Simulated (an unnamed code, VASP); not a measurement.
Two plane-wave programs on Au

```
Au
1.0
     2.86261    0.00000    0.00000
     0.00000    2.86261    0.00000
     0.00000    0.00000   19.01780
Au
5
Direct
  0.00000 0.00000 0.28920
  0.50000 0.50000 0.39379
  0.00000 0.00000 0.50000
  0.50000 0.50000 0.60621
  0.00000 0.00000 0.71080
```

Alike in both runs: task single point; functional LDA; k mesh 11 × 11 × 1; occupations fermi-dirac, width 0.05 eV; no spin polarisation.

|  | VASP | unnamed code |
| --- | --- | --- |
| version | VASP 6.6.1 | unnamed code |
| potentials or method | VASP PAW LDA potentials, release 64 (Au) | PAW with the unnamed code's default frozen-core files, scalar-relativistic |
| plane-wave cutoff (eV) | 520 | 420 |
| valence electrons in the cell | 55 | 95 |

VASP gave:

```
rms of the force components (eV/Å) : 0.011
```

What did the unnamed code give for the same quantities?

rms of the force components (eV/Å): 0.001.

LDA's correlation is that of Perdew and Zunger in VASP and of Perdew and Wang (1992) in the unnamed code. Atom by atom the forces differ by 0.011 eV/Å (rms over components). VASP's potentials hold 55 valence electrons a cell and the unnamed code's 95, so a difference there can come from the potentials and not from the codes. The unnamed code's warnings: vacuum density over bound.

Spin-orbit coupling is off throughout.

Run times:

- unnamed code: 4.6 s of wall time on 2 threads of an Intel Xeon 6975P-C (Granite Rapids), started by `dft run input.yaml --threads 2 --pin off --max-ram 4096MiB --backend cpu --events-out ev --progress --plain --runs-dir out`.

Each run was timed once on a shared host, so it is rough. A run may also have computed things that aren't shown. The unnamed code was a development build. These times show the scale of the cost.
